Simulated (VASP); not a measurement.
# Ru (Im-3m) in VASP: a series of runs, part 2 of 2

VASP 6.6.1.

**3. Relaxation of cell and atoms, PBE+D3(BJ)**

INCAR reads:

```
SYSTEM = Ru
  PREC = Accurate
  ENCUT = 500
  EDIFF = 1E-7
  ISMEAR = 0
  SIGMA = 0.1
  LREAL = .FALSE.
  LASPH = .TRUE.
  NELM = 120
  ALGO = Normal
  ISIF = 3
  LWAVE = .FALSE.
  LCHARG = .FALSE.
  GGA = PE
  IVDW = 12
  IBRION = 2
  NSW = 100
  EDIFFG = -0.002
  GGA_COMPAT = .FALSE.
  NELMIN = 4
```

KPOINTS reads:

```
regular mesh
0
G
  20 20 20
  0 0 0
```

POSCAR reads:

```
Ru
1.0
   -1.5036945962      1.5036945962      1.5036945962
    1.5036945962     -1.5036945962      1.5036945962
    1.5036945962      1.5036945962     -1.5036945962
Ru
1
Direct
    0.0000000000      0.0000000000      0.0000000000
```

Potentials or basis: VASP PAW PBE potentials, release 64 (Ru_pv).

The run is started by

```console
cat potpaw_PBE.64/Ru_pv/POTCAR > POTCAR
mpirun -np 1 vasp_std > vasp.out
```

OUTCAR:

```text
SYSTEM = Ru
   PREC = Accurate
   ENCUT = 500
   EDIFF = 1E-7
   ISMEAR = 0
   LREAL = .FALSE.
   LASPH = .TRUE.
   NELM = 120
   ISIF = 3
   GGA = PE
   IVDW = 12
   IBRION = 2
   NSW = 100
   EDIFFG = -0.002
   NELMIN = 4
 IVDW          = 12

 ion  position               nearest neighbor table
   1  0.000  0.000  0.000-

  LATTYP: Found a body centered cubic cell.
 ALAT       =     3.0073891924

  Lattice vectors:

 A1 = (  -1.5036945962,   1.5036945962,   1.5036945962)
 A2 = (   1.5036945962,  -1.5036945962,   1.5036945962)
 A3 = (   1.5036945962,   1.5036945962,  -1.5036945962)

Analysis of symmetry for initial positions (statically):
=====================================================================
 Subroutine PRICEL returns:
 Original cell was already a primitive cell.

 Routine SETGRP: Setting up the symmetry group for a
 body centered cubic supercell.

 Subroutine GETGRP returns: Found 48 space group operations
 (whereof 48 operations were pure point group operations)
 out of a pool of 48 trial point group operations.

The static configuration has the point symmetry O_h .

Analysis of symmetry for dynamics (positions and initial velocities):
=====================================================================
 Subroutine PRICEL returns:
 Original cell was already a primitive cell.

 Routine SETGRP: Setting up the symmetry group for a
 body centered cubic supercell.

 Subroutine GETGRP returns: Found 48 space group operations
 (whereof 48 operations were pure point group operations)
 out of a pool of 48 trial point group operations.

The dynamic configuration has the point symmetry O_h .

 Subroutine INISYM returns: Found 48 space group operations
 (whereof 48 operations are pure point group operations),
 and found     1 'primitive' translations

----------------------------------------------------------------------------------------

                                     Primitive cell

  volume of cell :      13.6000

  direct lattice vectors                    reciprocal lattice vectors
    -1.503694596  1.503694596  1.503694596     0.000000000  0.332514329  0.332514329
     1.503694596 -1.503694596  1.503694596     0.332514329  0.000000000  0.332514329
     1.503694596  1.503694596 -1.503694596     0.332514329  0.332514329  0.000000000

  length of vectors
     2.604475440  2.604475440  2.604475440     0.470246274  0.470246274  0.470246274

  position of ions in fractional coordinates (direct lattice)
     0.000000000  0.000000000  0.000000000

  ion indices of the primitive-cell ions
   primitive index   ion index
                 1           1

----------------------------------------------------------------------------------------

 KPOINTS: regular mesh

Automatic generation of k-mesh.
 Grid dimensions read from file:
 generate k-points for:   20   20   20

 Generating k-lattice:

  Cartesian coordinates                     Fractional coordinates (reciprocal lattice)
     0.000000000  0.016625716  0.016625716     0.050000000  0.000000000  0.000000000
     0.016625716  0.000000000  0.016625716     0.000000000  0.050000000  0.000000000
     0.016625716  0.016625716  0.000000000     0.000000000  0.000000000  0.050000000

  Length of vectors
     0.023512314  0.023512314  0.023512314

  Shift w.r.t. Gamma in fractional coordinates (k-lattice)
     0.000000000  0.000000000  0.000000000

 Subroutine IBZKPT returns following result:
 ===========================================

 Found    256 irreducible k-points:

 Following reciprocal coordinates:
            Coordinates               Weight
  0.000000  0.000000  0.000000      1.000000
  0.050000  0.000000  0.000000     12.000000
  0.100000  0.000000  0.000000     12.000000
  0.150000  0.000000  0.000000     12.000000
  0.200000  0.000000  0.000000     12.000000
  0.250000  0.000000  0.000000     12.000000
[... 16 lines left out ...]
  0.200000  0.100000 -0.000000     48.000000
  0.250000  0.100000  0.000000     48.000000
 [... further k-points ...]
   k-points           NKPTS =    256   k-points in BZ     NKDIM =    256   number of bands    NBANDS=     11
   number of dos      NEDOS =    301   number of ions     NIONS =      1
   total plane-waves  NPLWV =   8000
   dimension x,y,z NGX =    20 NGY =   20 NGZ =   20
   dimension x,y,z NGXF=    40 NGYF=   40 NGZF=   40
   ions per type =               1
   NGX,Y,Z   is equivalent  to a cutoff of  12.77, 12.77, 12.77 a.u.
   NGXF,Y,Z  is equivalent  to a cutoff of  25.53, 25.53, 25.53 a.u.
 SYSTEM =  Ru
   PREC   = accura    normal or accurate (medium, high low for compatibility)
   ISTART =      0    job   : 0-new  1-cont  2-samecut
   ICHARG =      2    charge: 1-file 2-atom 10-const
   ISPIN  =      1    spin polarized calculation?
   LNONCOLLINEAR =      F non collinear calculations
   LSORBIT =      F    spin-orbit coupling
   LASPH  =      T    aspherical Exc in radial PAW
   ENCUT  =  500.0 eV  36.75 Ry    6.06 a.u.   4.75  4.75  4.75*2*pi/ulx,y,z
   NELM   =    120;   NELMIN=  4; NELMDL= -5     # of ELM steps
   EDIFF  = 0.1E-06   stopping-criterion for ELM
   LREAL  =      F    real-space projection
   EDIFFG = -.2E-02   stopping-criterion for IOM
   NSW    =    100    number of steps for IOM
   IBRION =      2    ionic relax: 0-MD 1-quasi-New 2-CG
   NFREE  =      1    steps in history (QN), initial steepest desc. (CG)
   ISIF   =      3    stress and relaxation
   ISYM   =      2    0-nonsym 1-usesym 2-fastsym
   POTIM  = 0.5000    time-step for ionic-motion
   TEBEG  =    0.0;   TEEND  =   0.0 temperature during run
   PSTRESS=    0.0 pullay stress
   NELECT =      14.0000    total number of electrons
   NUPDOWN=      -1.0000    fix difference up-down
   EMIN   =  10.00;   EMAX   =-10.00  energy-range for DOS
   EFERMI =   0.00;   METHOD = LEGACY
   ISMEAR =     0;   SIGMA  =   0.10  broadening in eV -4-tet -1-fermi 0-gaus
   EFERMI_NEDOS =   21; number of points for ismear=-14 and -15
   IALGO  =     38    algorithm
   IMIX   =      4    mixing-type and parameters
     AMIX     =   0.40;   BMIX     =  1.00
     AMIX_MAG =   1.60;   BMIX_MAG =  1.00
  volume/ion in A,a.u.               =      13.60        91.78
  Fermi-wavevector in a.u.,A,eV,Ry     =   1.652994  3.123705 37.176399  2.732388
  Thomas-Fermi vector in A             =   2.741508
   LORBIT       =      0    0 simple, 1 ext, 2 COOP (PROOUT), +10 PAW based schemes
   GGA     = PE    functional components
   LHFCALC =     F    Hartree Fock is set to
   AEXX    =    0.0000 exact exchange contribution
   IVDW    =    12    specifies the selected vdW correction
   LEPSILON=     F    determine dielectric tensor
   LRPA    =     F    only Hartree local field effects (RPA)
 conjugate gradient relaxation of ions
 non-spin polarized calculation
 Gauss-broadening in eV      SIGMA  =   0.10
  energy-cutoff  :      500.00
  volume of cell :       13.60
 maximum number of plane-waves:       370
   NGX =  9   NGY =  9   NGZ =  9

--------------------------------------- Ionic step        1  -------------------------------------------

 number of electron      13.9999994 magnetization

 Free energy of the ion-electron system (eV)
  ---------------------------------------------------
  ext. energy  EPLUGINS =         0.00000000
  ---------------------------------------------------
  free energy    TOTEN  =        -8.58314793 eV

  energy without entropy =       -8.57295670  energy(sigma->0) =       -8.57805232

------------------------ aborting loop because EDIFF is reached ----------------------------------------

 Edisp (eV)   -0.62250

 E8    (eV) :    -0.2838
[... 108 lines left out ...]
--------------------------------------- Ionic step        4  -------------------------------------------

 number of electron      13.9999998 magnetization

 Free energy of the ion-electron system (eV)
  ---------------------------------------------------
  ext. energy  EPLUGINS =         0.00000000
  ---------------------------------------------------
  free energy    TOTEN  =        -8.60207736 eV

  energy without entropy =       -8.59158756  energy(sigma->0) =       -8.59683246

 E-fermi :  12.5917     XC(G=0): -13.9700

 val. band max:       12.5891844406   @ k =   0.4000   0.0500   0.0000
 cond. band min:      12.5999330506   @ k =   0.1500   0.0500   0.0000
 fundamental gap:      0.0107486100
 Fermi energy:        12.5917156761

 k-point     1 :       0.0000    0.0000    0.0000
  band No.  band energies     occupation
      1     -29.9698      2.00000
      2     -29.9698      2.00000
      3     -29.9698      2.00000
      4       4.5808      2.00000
      5       9.7697      2.00000
      6       9.7697      2.00000
      7       9.7697      2.00000
      8      12.5010      1.80063
      9      12.5010      1.80063
     10      23.1259      0.00000
     11      29.7535      0.00000
[... 309 lines left out ...]
 k-point    24 :       0.2500    0.1000    0.0000
  band No.  band energies     occupation
      1     -30.6496      2.00000
      2     -30.1971      2.00000
      3     -30.0072      2.00000
      4       7.0146      2.00000
      5       8.6022      2.00000
      6       9.8773      2.00000
      7      11.9755      2.00000
      8      12.8798      0.00005
      9      13.4582      0.00000
     10      23.1258      0.00000
     11      27.5968      0.00000

 [... further k-points ...]

------------------------ aborting loop because EDIFF is reached ----------------------------------------

 Edisp (eV)   -0.60921

 E8    (eV) :    -0.2777
[... 24 lines left out ...]
  FREE ENERGIE OF THE ION-ELECTRON SYSTEM (eV)
  ---------------------------------------------------
  free  energy   TOTEN  =        -9.2112876716 eV

  energy  without entropy=       -9.2007978715  energy(sigma->0) =       -9.20604277

 reached required accuracy - stopping structural energy minimisation
```

Wall time 73 s (1 thread of Intel Xeon 8481C, shared host); peak memory 0.17 GiB.

Results:

* Free energy: -9.2113 eV
* Relaxed volume: 13.88 Å³/atom
* Relaxed cell: a = 2.622 Å, b = 2.622 Å, c = 2.622 Å, α = 109.47°, β = 109.47°, γ = 109.47°
* Space group after relaxing (to 0.1 Å): Im-3m (No. 229)
* Energy gained by relaxing: 5.6 meV/atom
* Ionic steps: 4
* Pressure after relaxing: 0.0 GPa
* Band gap on the k mesh: zero (bands 7 and 8 overlap by 3.60 eV)
* Dispersion energy per atom: -0.609 eV

Step by step:
```csv
step,energy change (eV),largest force (eV/Å),pressure (GPa),volume (Å³)
1,0.0000,0.0000,6.53,13.60
2,0.0369,0.0000,-15.33,14.72
3,-0.0056,0.0000,-0.14,13.89
4,-0.0056,0.0000,-0.01,13.88
```

Final structure:
```yaml
crystal:
  lattice:
    - [-1.51407, 1.51407, 1.51407]
    - [1.51407, -1.51407, 1.51407]
    - [1.51407, 1.51407, -1.51407]
  atoms:
    - { symbol: Ru, position: [0.00000, 0.00000, 0.00000] }
```

Levels at points of the mesh, in eV from the Fermi level:
```
           k point  band 4  band 5  band 6  band 7  band 8  band 9  band 10  band 11
(0.00, 0.00, 0.00)   -8.01   -2.82   -2.82   -2.82   -0.09   -0.09    10.53    17.16
(0.50, 0.00, 0.00)   -6.21   -4.59   -0.11    0.37    1.20    2.45    10.30    10.55
(0.50, 0.50, 0.50)   -6.31   -6.31    1.84    1.84    1.84    9.37     9.37     9.37
```

The gap in the log of VASP goes by the Fermi energy; the results here count the filled bands.